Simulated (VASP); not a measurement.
A run of VASP 6.6.1:

Contents of INCAR:

```
SYSTEM = Zn15Se17
ALGO = Normal ; EDIFF = 1E-7
ENCUT = 520 ; GGA = PE
ISIF = 2 ; ISMEAR = 0
LASPH = .TRUE. ; LCHARG = .FALSE.
LREAL = Auto ; LUSENCCL = .FALSE.
LWAVE = .FALSE. ; NBANDS = 163
NELECT = 280.0 ; NELM = 80
PREC = Accurate ; SIGMA = 0.01
```

File KPOINTS:

```
Automatic mesh
0
Gamma
  2 2 2
  0.5 0.5 0.5
```

File POSCAR:

```
Zn15Se17
1.0
    5.7317611761      5.7317611761     -5.7317611761
   -5.7317611761      5.7317611761      5.7317611761
    5.7317611761     -5.7317611761      5.7317611761
Se Zn
17 15
Direct
    0.4994509246      0.4996712480      0.0003158364
    0.4995216979      0.7621310164      1.0003415415
    0.2496792574      0.7511324107      0.2510667698
   -0.0000826347      0.7499215214      0.5007858565
    0.4994620708      0.9997761359      0.7497496526
    0.7501952994      0.7511261369      0.7504890028
    0.2488754639      0.9997335144      1.0003517127
    0.0000296790      0.0009558130      0.2501885971
    0.4994883729      0.2495421471      0.4999139170
    0.7492866187      0.0009221173      0.5008439928
    0.2368546903      0.2377224548      0.7377689189
   -0.0010233800      0.2494735145      0.0003498731
    0.4994291656      0.5002878251      0.2628422296
    0.7501035395      0.2503982911      0.2510131138
    0.2488082516      0.5004326392      0.4998448371
   -0.0010360267      0.5004148625      0.7497205143
    0.7620219234      0.5003393903      0.0003790951
    0.2390234542      0.5003654955      0.2489142995
   -0.0005914474      0.5001021042      0.5003174988
    0.4995196429      0.7489847370      0.7402551040
    0.7480903126      0.5004233179      0.7399921964
    0.2394712872      0.7489738649      0.0003747304
    0.0085196604      0.7608144207      0.2607788692
    0.4994924504      0.0002291399      0.5004917516
    0.7598396731      0.7607434557      0.5092701299
    0.2506307784     -0.0087774254      0.7515319765
   -0.0003839634      0.0001983861      0.0003585001
    0.4994608705      0.2400600097      0.2491393185
    0.7596035707      0.0090746612      0.2604432224
    0.2508800182      0.2518029591      0.4913859690
   -0.0095518763      0.2517393924      0.7517499909
    0.7482437374      0.2400567619      0.0003856021
```

Potentials or basis: VASP PAW PBE potentials, release 64 (Se, Zn).

Launch:

```sh
$ cat potpaw_PBE.64/Se/POTCAR potpaw_PBE.64/Zn/POTCAR > POTCAR
$ mpirun -np 1 vasp_std > vasp.out
```

Hardware: 1 × NVIDIA H100 80GB with 1 thread of AMD EPYC 7R13 Processor (Zen 3), on a shared host.

**Question.** How long does it take, and how much memory?

**Answer.** Wall time 2.6 min on 1 × NVIDIA H100 80GB with 1 thread of AMD EPYC 7R13 Processor (Zen 3), on a shared host, peak memory 1.9 GiB. Counts: scf iterations 19, k points 4.
